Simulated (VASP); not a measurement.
# AlC (P4/mmm) in VASP: a series of runs

The runs below take AlC through relaxation of cell and atoms, single point, with PBE.

Program: VASP 6.6.1. These are calculated values, not measurements. Logs are shortened: lines on timing, memory, paths and dates and some standing lists are left out, and cuts for length are marked.

## Step 1: The cell of the first run

It takes space group P4/mmm (No. 123, tetragonal). The conventional cell has a = 2.962 Å, b = 2.962 Å, c = 3.436 Å, α = 90.00°, β = 90.00°, γ = 90.00°. Within 3.6 Å of Al (site symmetry 4/mmm) lie 8 C at 2.71 Å and 6 Al at 2.96 to 3.44 Å. C (site symmetry 4/mmm) has 8 Al at 2.71 Å and 6 C at 2.96 to 3.44 Å within 3.6 Å.

The cell was generated, and may not be a known phase.

## Step 2: Relaxation of cell and atoms, PBE

INCAR

```
SYSTEM = AlC
ALGO     = Normal         ! electronic algorithm
EDIFF    = 1E-7           ! SCF threshold, eV
EDIFFG   = -0.08          ! ionic threshold
ENCUT    = 600            ! plane-wave cutoff, eV
GGA      = PE             ! functional
GGA_COMPAT= .False.      
IBRION   = 2              ! ionic algorithm
ISIF     = 3              ! what is computed and relaxed
ISMEAR   = 0              ! smearing method
LASPH    = .True.         ! aspherical terms in the spheres
LCHARG   = .False.        ! write CHGCAR
LREAL    = .False.        ! projectors in reciprocal space
LWAVE    = .False.        ! write WAVECAR
NELM     = 120            ! most SCF steps
NELMIN   = 4            
NSW      = 36             ! ionic steps
PREC     = Accurate       ! precision mode
SIGMA    = 0.2            ! smearing width, eV
```

KPOINTS

```
k-points
0
Gamma
  7 7 6
  0 0 0
```

POSCAR

```
AlC
1.0
    2.9617689500      0.0000000000      0.0000000000
    0.0000000000      2.9617689500      0.0000000000
    0.0000000000      0.0000000000      3.4355162700
Al C
1 1
Direct
    0.5000000000      0.5000000000      0.5000000000
    0.0000000000      0.0000000000      0.0000000000
```

Potentials or basis: VASP PAW PBE potentials, release 64 (Al, C).

Run with:

```sh
$ cat potpaw_PBE.64/Al/POTCAR potpaw_PBE.64/C/POTCAR > POTCAR
$ mpirun -np 1 vasp_std > vasp.out
```

OUTCAR:

```text
SYSTEM = AlC
   EDIFF = 1E-7
   EDIFFG = -0.08
   ENCUT = 600
   GGA = PE
   IBRION = 2
   ISIF = 3
   ISMEAR = 0
   LASPH = .True.
   LREAL = .False.
   NELM = 120
   NELMIN = 4
   NSW = 36
   PREC = Accurate

 ion  position               nearest neighbor table
   1  0.500  0.500  0.500-   2 2.71   2 2.71   2 2.71   2 2.71   2 2.71   2 2.71   2 2.71   2 2.71

   2  0.000  0.000  0.000-   1 2.71   1 2.71   1 2.71   1 2.71   1 2.71   1 2.71   1 2.71   1 2.71

  LATTYP: Found a simple tetragonal cell.
 ALAT       =     2.9617689500
 C/A-ratio  =     1.1599541787

  Lattice vectors:

 A1 = (   2.9617689500,   0.0000000000,   0.0000000000)
 A2 = (   0.0000000000,   2.9617689500,   0.0000000000)
 A3 = (   0.0000000000,   0.0000000000,   3.4355162700)

Analysis of symmetry for initial positions (statically):
=====================================================================
 Subroutine PRICEL returns:
 Original cell was already a primitive cell.

 Routine SETGRP: Setting up the symmetry group for a
 simple tetragonal supercell.

 Subroutine GETGRP returns: Found 16 space group operations
 (whereof 16 operations were pure point group operations)
 out of a pool of 16 trial point group operations.

The static configuration has the point symmetry D_4h.

Analysis of symmetry for dynamics (positions and initial velocities):
=====================================================================
 Subroutine PRICEL returns:
 Original cell was already a primitive cell.

 Routine SETGRP: Setting up the symmetry group for a
 simple tetragonal supercell.

 Subroutine GETGRP returns: Found 16 space group operations
 (whereof 16 operations were pure point group operations)
 out of a pool of 16 trial point group operations.

The dynamic configuration has the point symmetry D_4h.

 Subroutine INISYM returns: Found 16 space group operations
 (whereof 16 operations are pure point group operations),
 and found     1 'primitive' translations

----------------------------------------------------------------------------------------

                                     Primitive cell

  volume of cell :      30.1366

  direct lattice vectors                    reciprocal lattice vectors
     2.961768950  0.000000000  0.000000000     0.337636060  0.000000000  0.000000000
     0.000000000  2.961768950  0.000000000     0.000000000  0.337636060  0.000000000
     0.000000000  0.000000000  3.435516270     0.000000000  0.000000000  0.291077067

  length of vectors
     2.961768950  2.961768950  3.435516270     0.337636060  0.337636060  0.291077067

  position of ions in fractional coordinates (direct lattice)
     0.500000000  0.500000000  0.500000000
     0.000000000  0.000000000  0.000000000

  ion indices of the primitive-cell ions
   primitive index   ion index
                 1           1
                 2           2

----------------------------------------------------------------------------------------

 KPOINTS: k-points

Automatic generation of k-mesh.
 Grid dimensions read from file:
 generate k-points for:    7    7    6

 Generating k-lattice:

  Cartesian coordinates                     Fractional coordinates (reciprocal lattice)
     0.048233723  0.000000000  0.000000000     0.142857143  0.000000000  0.000000000
     0.000000000  0.048233723  0.000000000     0.000000000  0.142857143  0.000000000
     0.000000000  0.000000000  0.048512845     0.000000000  0.000000000  0.166666667

  Length of vectors
     0.048233723  0.048233723  0.048512845

  Shift w.r.t. Gamma in fractional coordinates (k-lattice)
     0.000000000  0.000000000  0.000000000

 Subroutine IBZKPT returns following result:
 ===========================================

 Found     40 irreducible k-points:

 Following reciprocal coordinates:
            Coordinates               Weight
  0.000000  0.000000  0.000000      1.000000
  0.142857  0.000000  0.000000      4.000000
  0.285714  0.000000  0.000000      4.000000
  0.428571  0.000000  0.000000      4.000000
  0.142857  0.142857  0.000000      4.000000
  0.285714  0.142857  0.000000      8.000000
[... 16 lines left out ...]
  0.285714  0.000000  0.333333      8.000000
  0.428571  0.000000  0.333333      8.000000
 [... further k-points ...]
   k-points           NKPTS =     40   k-points in BZ     NKDIM =     40   number of bands    NBANDS=      7
   number of dos      NEDOS =    301   number of ions     NIONS =      2
   total plane-waves  NPLWV =  16128
   dimension x,y,z NGX =    24 NGY =   24 NGZ =   28
   dimension x,y,z NGXF=    48 NGYF=   48 NGZF=   56
   ions per type =               1   1
   NGX,Y,Z   is equivalent  to a cutoff of  13.47, 13.47, 13.55 a.u.
   NGXF,Y,Z  is equivalent  to a cutoff of  26.94, 26.94, 27.10 a.u.
 SYSTEM =  AlC
   PREC   = accura    normal or accurate (medium, high low for compatibility)
   ISTART =      0    job   : 0-new  1-cont  2-samecut
   ICHARG =      2    charge: 1-file 2-atom 10-const
   ISPIN  =      1    spin polarized calculation?
   LNONCOLLINEAR =      F non collinear calculations
   LSORBIT =      F    spin-orbit coupling
   LASPH  =      T    aspherical Exc in radial PAW
   ENCUT  =  600.0 eV  44.10 Ry    6.64 a.u.   5.92  5.92  6.86*2*pi/ulx,y,z
   NELM   =    120;   NELMIN=  4; NELMDL= -5     # of ELM steps
   EDIFF  = 0.1E-06   stopping-criterion for ELM
   LREAL  =      F    real-space projection
   EDIFFG = -.8E-01   stopping-criterion for IOM
   NSW    =     36    number of steps for IOM
   IBRION =      2    ionic relax: 0-MD 1-quasi-New 2-CG
   NFREE  =      1    steps in history (QN), initial steepest desc. (CG)
   ISIF   =      3    stress and relaxation
   ISYM   =      2    0-nonsym 1-usesym 2-fastsym
   POTIM  = 0.5000    time-step for ionic-motion
   TEBEG  =    0.0;   TEEND  =   0.0 temperature during run
   PSTRESS=    0.0 pullay stress
   NELECT =       7.0000    total number of electrons
   NUPDOWN=      -1.0000    fix difference up-down
   EMIN   =  10.00;   EMAX   =-10.00  energy-range for DOS
   EFERMI =   0.00;   METHOD = LEGACY
   ISMEAR =     0;   SIGMA  =   0.20  broadening in eV -4-tet -1-fermi 0-gaus
   EFERMI_NEDOS =   21; number of points for ismear=-14 and -15
   IALGO  =     38    algorithm
   IMIX   =      4    mixing-type and parameters
     AMIX     =   0.40;   BMIX     =  1.00
     AMIX_MAG =   1.60;   BMIX_MAG =  1.00
  volume/ion in A,a.u.               =      15.07       101.69
  Fermi-wavevector in a.u.,A,eV,Ry     =   1.006335  1.901698 13.778767  1.012711
  Thomas-Fermi vector in A             =   2.139071
   LORBIT       =      0    0 simple, 1 ext, 2 COOP (PROOUT), +10 PAW based schemes
   GGA     = PE    functional components
   LHFCALC =     F    Hartree Fock is set to
   AEXX    =    0.0000 exact exchange contribution
   IVDW    =     0    specifies the selected vdW correction
   LEPSILON=     F    determine dielectric tensor
   LRPA    =     F    only Hartree local field effects (RPA)
 conjugate gradient relaxation of ions
 non-spin polarized calculation
 Gauss-broadening in eV      SIGMA  =   0.20
  energy-cutoff  :      600.00
  volume of cell :       30.14
 maximum number of plane-waves:      1022
 NGX is ok and might be reduce to    24

--------------------------------------- Ionic step        1  -------------------------------------------

 number of electron       7.0000000 magnetization

 Free energy of the ion-electron system (eV)
  ---------------------------------------------------
  ext. energy  EPLUGINS =         0.00000000
  ---------------------------------------------------
  free energy    TOTEN  =        -8.97369589 eV

  energy without entropy =       -8.95016699  energy(sigma->0) =       -8.96193144

------------------------ aborting loop because EDIFF is reached ----------------------------------------

  FORCE on cell =-STRESS in cart. coord.  units (eV):
  Direction    XX          YY          ZZ          XY          YZ          ZX
  --------------------------------------------------------------------------------------
  -------------------------------------------------------------------------------------
  Total       -4.4731164     -4.4731164     -5.8426282      0.0000000      0.0000000      0.0000000
  in kB     -237.8079781   -237.8079781   -310.6164632      0.0000000      0.0000000      0.0000000
  external PRESSURE =    -262.0774731 kB  Pullay stress =       0.0000000 kB
[... 89 lines left out ...]
  FREE ENERGIE OF THE ION-ELECTRON SYSTEM (eV)
  ---------------------------------------------------
  free  energy   TOTEN  =       -10.3070029183 eV

  energy  without entropy=      -10.2866376627  energy(sigma->0) =      -10.29682029

[... ionic steps 4 to 8 ...]

--------------------------------------- Ionic step        9  -------------------------------------------

 number of electron       7.0000000 magnetization

 E-fermi :  10.0524     XC(G=0): -11.8088

 val. band max:        9.9606884644   @ k =   0.0000   0.0000   0.1667
 cond. band min:      10.0781787569   @ k =   0.4286   0.2857   0.1667
 fundamental gap:      0.1174902924
 Fermi energy:        10.0523735049

 k-point     1 :       0.0000    0.0000    0.0000
  band No.  band energies     occupation
      1      -5.8007      2.00000
      2       9.6489      1.99567
      3       9.6489      1.99567
      4      10.3391      0.04264
      5      13.9525      0.00000
      6      15.7238      0.00000
      7      16.3036      0.00000
[... 221 lines left out ...]
 k-point    24 :       0.4286    0.0000    0.3333
  band No.  band energies     occupation
      1      -1.0839      2.00000
      2       2.8719      2.00000
      3       5.4771      2.00000
      4      11.0815      0.00000
      5      11.9570      0.00000
      6      18.9619      0.00000
      7      20.2447      0.00000

 [... further k-points ...]

------------------------ aborting loop because EDIFF is reached ----------------------------------------

  FORCE on cell =-STRESS in cart. coord.  units (eV):
  Direction    XX          YY          ZZ          XY          YZ          ZX
  --------------------------------------------------------------------------------------
  -------------------------------------------------------------------------------------
  Total        0.3858022      0.3858022      0.4093741      0.0000000      0.0000000      0.0000000
  in kB       32.2416919     32.2416919     34.2116110      0.0000000      0.0000000      0.0000000
  external PRESSURE =      32.8983316 kB  Pullay stress =       0.0000000 kB
[... 57 lines left out ...]
  energy  without entropy=      -10.3861303215  energy(sigma->0) =      -10.39258619

--------------------------------------- Ionic step       11  -------------------------------------------

 number of electron       7.0000000 magnetization

 Free energy of the ion-electron system (eV)
  ---------------------------------------------------
  ext. energy  EPLUGINS =         0.00000000
  ---------------------------------------------------
  free energy    TOTEN  =       -10.40494436 eV

  energy without entropy =      -10.39216425  energy(sigma->0) =      -10.39855431

 E-fermi :   9.8258     XC(G=0): -11.7311

 val. band max:        9.7104455729   @ k =   0.0000   0.0000   0.1667
 cond. band min:       9.8745781797   @ k =   0.4286   0.2857   0.1667
 fundamental gap:      0.1641326068
 Fermi energy:         9.8257668351

 k-point     1 :       0.0000    0.0000    0.0000
  band No.  band energies     occupation
      1      -5.8589      2.00000
      2       9.3993      1.99743
      3       9.3993      1.99743
      4      10.1609      0.01778
      5      13.4734      0.00000
      6      15.4814      0.00000
      7      16.1194      0.00000
[... 221 lines left out ...]
 k-point    24 :       0.4286    0.0000    0.3333
  band No.  band energies     occupation
      1      -1.2140      2.00000
      2       2.7362      2.00000
      3       5.3278      2.00000
      4      10.8434      0.00000
      5      11.6810      0.00000
      6      18.5422      0.00000
      7      19.8182      0.00000

 [... further k-points ...]

------------------------ aborting loop because EDIFF is reached ----------------------------------------

  FORCE on cell =-STRESS in cart. coord.  units (eV):
  Direction    XX          YY          ZZ          XY          YZ          ZX
  --------------------------------------------------------------------------------------
  -------------------------------------------------------------------------------------
  Total       -0.0384292     -0.0384292      0.1320165      0.0000000     -0.0000000      0.0000000
  in kB       -3.1534094     -3.1534094     10.8329626      0.0000000     -0.0000000      0.0000000
  external PRESSURE =       1.5087146 kB  Pullay stress =       0.0000000 kB
[... 17 lines left out ...]
  FREE ENERGIE OF THE ION-ELECTRON SYSTEM (eV)
  ---------------------------------------------------
  free  energy   TOTEN  =       -10.4049443639 eV

  energy  without entropy=      -10.3921642480  energy(sigma->0) =      -10.39855431

 reached required accuracy - stopping structural energy minimisation
```

Run time: 39 s. Hardware: 1 thread of Intel Xeon (Emerald Rapids), shared host; peak memory 0.15 GiB.

What came out:

| Quantity | Value |
| --- | --- |
| Free energy | -10.4049 eV |
| Relaxed volume | 9.76 Å³/atom |
| Relaxed cell | a = 2.720 Å, b = 2.720 Å, c = 2.638 Å, α = 90.00°, β = 90.00°, γ = 90.00° |
| Space group after relaxing (to 0.1 Å) | Pm-3m (No. 221) |
| Energy gained by relaxing | 715.6 meV/atom |
| Ionic steps | 11 |
| Pressure after relaxing | 0.2 GPa |
| Band gap on the k mesh | zero (an odd number of electrons rules out a gap without spin polarisation) |

The path:
```tsv
step	energy change (eV)	largest force (eV/Å)	pressure (GPa)	volume (Å³)
1	0.0000	0.0000	-26.21	30.14
2	-1.3018	0.0000	-7.42	20.60
3	-1.3333	0.0000	0.16	19.53
4	-1.3333	0.0000	1.68	19.35
5	-1.3726	0.0000	2.03	19.32
6	-1.4106	0.0000	3.87	19.10
7	-1.4137	0.0000	2.80	19.25
8	-1.4277	0.0000	3.23	19.18
9	-1.4277	0.0000	3.29	19.17
10	-1.4253	0.0000	-3.59	19.99
11	-1.4312	0.0000	0.15	19.53
```

Final structure:
```xyz
2
Lattice="2.7205 0.0000 0.0000 0.0000 2.7205 0.0000 0.0000 0.0000 2.6382" Properties=species:S:1:pos:R:3 pbc="T T T"
Al    1.3602    1.3602    1.3191
C     0.0000    0.0000    0.0000
```

Caveat: the volume moved by over 15 % at a fixed basis, so the end points are rough; an odd number of electrons without spin polarisation forces a metal; a magnetic or distorted state may lie lower.

## Step 3: Single point, PBE

INCAR

```
  ALGO = Normal
  EDIFF = 1E-6
  ENCUT = 600
  GGA = PE
  GGA_COMPAT = False
  ISIF = 2
  ISMEAR = 0
  LASPH = True
  LCHARG = False
  LREAL = False
  LWAVE = False
  NBANDS = 15
  NELM = 120
  PREC = Accurate
  SIGMA = 0.2
```

KPOINTS

```
k-points
0
Gamma
  4 4 7
```

POSCAR

```
AlC
1.0
    3.9075915125      0.0000000000      0.0000000000
    0.0000000000      3.9075915125      0.0000000000
    0.0000000000      0.0000000000      2.7387325605
Al C
2 2
Direct
    0.0000000000      0.5000000000      0.5000000000
    0.5000000000      0.0000000000      0.5000000000
    0.0000000000      0.0000000000      0.5000000000
    0.5000000000      0.5000000000      0.0000000000
```

Potentials or basis: VASP PAW PBE potentials, release 64 (Al, C).

Run with:

```sh
$ cat potpaw_PBE.64/Al/POTCAR potpaw_PBE.64/C/POTCAR > POTCAR
$ mpirun -np 1 vasp_std > vasp.out
```

Run time: 12 s. Hardware: 1 thread of Intel Xeon 8481C, shared host; peak memory 0.16 GiB.

Results (log left out):

```yaml
Free_energy: -22.2183 eV
Pressure: 0.0 GPa
Band_gap_on_the_k_mesh: zero (bands 7 and 8 overlap by 4.86 eV)
```

Stress tensor (GPa, compression positive):
```
 0.11  0.00  0.00
 0.00  0.11  0.00
 0.00  0.00 -0.30
```

Levels at points of the mesh, in eV from the Fermi level:
| k point | band 5 | band 6 | band 7 | band 8 | band 9 | band 10 |
| --- | --- | --- | --- | --- | --- | --- |
| (0.00, 0.00, 0.00) | -0.83 | -0.08 | -0.08 | 0.99 | 3.41 | 3.93 |
| (0.50, 0.00, 0.00) | -3.70 | -3.10 | 1.90 | 2.29 | 4.17 | 6.09 |
| (0.50, 0.50, 0.00) | 0.51 | 0.51 | 2.04 | 2.45 | 6.78 | 8.01 |

Caveat: the k points lie up to 0.40 Å⁻¹ apart, too coarse for converged energies and pressures of a metal.

The gap in the log of VASP goes by the Fermi energy; the results here count the filled bands.